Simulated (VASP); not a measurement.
Here is a VASP 6.6.1 calculation.

POSCAR

```
BiTe
1.0
    2.4227077728      1.3987509848      3.3172919545
   -2.4227077728      1.3987509848      3.3172919545
    0.0000000000     -2.7975019696      3.3172919545
Bi Te
1 1
Direct
    0.5000000000      0.5000000000      0.5000000000
   -0.0115304823     -0.0115304823      0.0115304823
```

The input INCAR.step1:

```
SYSTEM = BiTe
  PREC = Accurate
  ENCUT = 520
  ISMEAR = -1
  SIGMA = 0.1
  LREAL = .False.
  LASPH = .True.
  NELM = 80
  NBANDS = 18
  GGA = PE
  ALGO = Normal
  EDIFF = 1E-4
  LWAVE = .True.
  LCHARG = .False.
```

File INCAR.step2:

```
SYSTEM = BiTe
  PREC = Accurate
  ENCUT = 520
  EDIFF = 1E-6
  ISMEAR = -1
  SIGMA = 0.1
  LREAL = .False.
  LASPH = .True.
  NELM = 80
  ALGO = Normal
  ISIF = 2
  LWAVE = .False.
  LCHARG = .False.
  METAGGA = R2SCAN
  LMIXTAU = .True.
  NBANDS = 18
  ISTART = 1
```

Contents of KPOINTS:

```
Automatic mesh
0
Gamma
  12 12 12
  0 0 0
```

Potentials or basis: VASP PAW PBE potentials, release 64 (Bi_d, Te).

Command:

```sh
$ cat potpaw_PBE.64/Bi_d/POTCAR potpaw_PBE.64/Te/POTCAR > POTCAR
$ cp INCAR.step1 INCAR
$ mpirun -np 1 vasp_std > vasp.out
$ cp INCAR.step2 INCAR
$ mpirun -np 1 vasp_std > vasp.out
```

What does it give for the band gap on the k mesh?

Zero (an odd number of electrons rules out a gap without spin polarisation).

What does it give for the pressure?

-0.7 GPa.

Predict the largest force.

0.144 eV/Å.

Stress tensor (GPa, compression positive):
```
-0.82  0.00  0.00
 0.00 -0.70  0.05
 0.00  0.05 -0.47
```

Caveat: the cell differs from its parent crystal (all Te atoms moved +0.075 Å, as atom 2 towards its neighbour atom 1 (Bi) at 3.252 Å); the PAW data sets were made with another functional, which shifts forces and pressure a little; spin-orbit coupling is left out, which moves the levels of the heavy elements; an odd number of electrons without spin polarisation forces a metal; a magnetic or distorted state may lie lower.

Timing: the r2SCAN single point behind this (2 atoms in its input) took 13 min (wall time) on one MPI rank of Intel Xeon Platinum 8488C (Sapphire Rapids). The host was shared with other jobs, which can slow a run.
